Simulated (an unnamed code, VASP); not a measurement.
**Two plane-wave programs on Ta2N3**

POSCAR

```
Ta2N3
1.0
    8.2027215400      0.0000000000      0.0000000000
    0.0000000000      2.9864842700      0.0000000000
    0.0000000000      0.0000000000      8.1637798800
Ta N
8 12
Direct
    0.0208895200      0.2500000000      0.6869830600
    0.9791104800      0.7500000000      0.3130169400
    0.4791104800      0.7500000000      0.1869830600
    0.5208895200      0.2500000000      0.8130169400
    0.1938835800      0.2500000000      0.0050361000
    0.8061164200      0.7500000000      0.9949639000
    0.3061164200      0.7500000000      0.5050361000
    0.6938835800      0.2500000000      0.4949639000
    0.4538238300      0.2500000000      0.3746683400
    0.5461761700      0.7500000000      0.6253316600
    0.0461761700      0.7500000000      0.8746683400
    0.9538238300      0.2500000000      0.1253316600
    0.1209778200      0.2500000000      0.4514138000
    0.8790221800      0.7500000000      0.5485862000
    0.3790221800      0.7500000000      0.9514138000
    0.6209778200      0.2500000000      0.0485862000
    0.2801643100      0.2500000000      0.6996056000
    0.7198356900      0.7500000000      0.3003944000
    0.2198356900      0.7500000000      0.1996056000
    0.7801643100      0.2500000000      0.8003944000
```

Contents of INCAR.step1:

```
SYSTEM = Ta2N3
  ALGO = Normal
  EDIFF = 1E-4
  ENCUT = 520
  GGA = PE
  ISMEAR = 0
  KPAR = 4
  LASPH = .TRUE.
  LCHARG = .FALSE.
  LREAL = Auto
  LWAVE = .TRUE.
  NBANDS = 90
  NELM = 80
  PREC = Accurate
  SIGMA = 0.05
```

INCAR.step2

```
SYSTEM = Ta2N3
  ALGO = Normal
  EDIFF = 1E-6
  ENCUT = 520
  ISIF = 2
  ISMEAR = 0
  ISTART = 1
  KPAR = 4
  LASPH = .TRUE.
  LCHARG = .FALSE.
  LMIXTAU = .TRUE.
  LREAL = Auto
  LWAVE = .FALSE.
  METAGGA = R2SCAN
  NBANDS = 90
  NELM = 80
  PREC = Accurate
  SIGMA = 0.05
```

Contents of KPOINTS:

```
k-points
0
G
  4 8 4
  0 0 0
```

Input for the unnamed code:

```yaml
crystal:
  lattice:
    - [8.20272154, 0.0, 0.0]
    - [0.0, 2.98648427, 0.0]
    - [0.0, 0.0, 8.16377988]
  atoms:
    - { symbol: Ta, position: [0.02088952, 0.25, 0.68698306] }
    - { symbol: Ta, position: [0.97911048, 0.75, 0.31301694] }
    - { symbol: Ta, position: [0.47911048, 0.75, 0.18698306] }
    - { symbol: Ta, position: [0.52088952, 0.25, 0.81301694] }
    - { symbol: Ta, position: [0.19388358, 0.25, 0.0050361] }
    - { symbol: Ta, position: [0.80611642, 0.75, 0.9949639] }
    - { symbol: Ta, position: [0.30611642, 0.75, 0.5050361] }
    - { symbol: Ta, position: [0.69388358, 0.25, 0.4949639] }
    - { symbol: "N", position: [0.45382383, 0.25, 0.37466834] }
    - { symbol: "N", position: [0.54617617, 0.75, 0.62533166] }
    - { symbol: "N", position: [0.04617617, 0.75, 0.87466834] }
    - { symbol: "N", position: [0.95382383, 0.25, 0.12533166] }
    - { symbol: "N", position: [0.12097782, 0.25, 0.4514138] }
    - { symbol: "N", position: [0.87902218, 0.75, 0.5485862] }
    - { symbol: "N", position: [0.37902218, 0.75, 0.9514138] }
    - { symbol: "N", position: [0.62097782, 0.25, 0.0485862] }
    - { symbol: "N", position: [0.28016431, 0.25, 0.6996056] }
    - { symbol: "N", position: [0.71983569, 0.75, 0.3003944] }
    - { symbol: "N", position: [0.21983569, 0.75, 0.1996056] }
    - { symbol: "N", position: [0.78016431, 0.25, 0.8003944] }
basis:
  ecutwfc: 500
  fft_grid_basis: typed
kpoints:
  mp_grid: { grid: [4, 8, 4] }
hamiltonian:
  xc: r2scan
  pseudopotentials: { kind: paw }
scf:
  occupations: { method: gaussian, width: 0.05 }
output:
  forces: true
  stress: true
  eigenvalues: true
  bader: true
  write_density: true
  volumetric_format: npy
  elf: true
```

Alike in both runs: task single point; functional r2SCAN; k mesh 4 × 8 × 4; occupations gaussian, width 0.05 eV; no spin polarisation.

```csv
,VASP,unnamed code
version,VASP 6.6.1,unnamed code
potentials or method,"VASP PAW PBE potentials, release 64 (Ta_pv, N)","scalar-relativistic, plane waves, PAW"
plane-wave cutoff (eV),520,500
valence electrons in the cell,148,164
```

|  | VASP | unnamed code | unnamed code less VASP |
| --- | --- | --- | --- |
| gap on the k mesh at the Fermi level (eV) | none | none | - |
| pressure (GPa) | -0.1 | -1.9 | -1.82 |
| traceless stress, the component that is largest in VASP (GPa) | -0.36 | -0.24 | +0.116 |
| rms of the force components (eV/Å) | 0.013 | 0.019 | +0.0064 |

VASP's potentials were made for PBE, not for r2SCAN. Atom by atom the forces differ by 0.013 eV/Å (rms over components). A gap of «none» marks a metal or a gap that the smearing closes. VASP's potentials hold 148 valence electrons a cell and the unnamed code's 164, so a difference there can come from the potentials and not from the codes.

Neither program's run includes spin-orbit coupling.

Time and hardware:

|  | unnamed code | VASP |
| --- | --- | --- |
| wall time | 62 s | not given |
| run on | 4 threads | 4 cores (one MPI rank each) |
| processor | Intel Xeon 6975P-C (Granite Rapids) | virtual AMD Turin |
| launch command | `dft run input.yaml --threads 4 --pin off --max-ram 8192MiB --backend cpu --events-out ev --progress --plain --runs-dir out` | `mpirun -np 4 vasp_std > vasp.out` |

Each run was timed once on a host shared with other jobs, which can slow it. A time includes anything else that the run computed. The unnamed code was a development build.
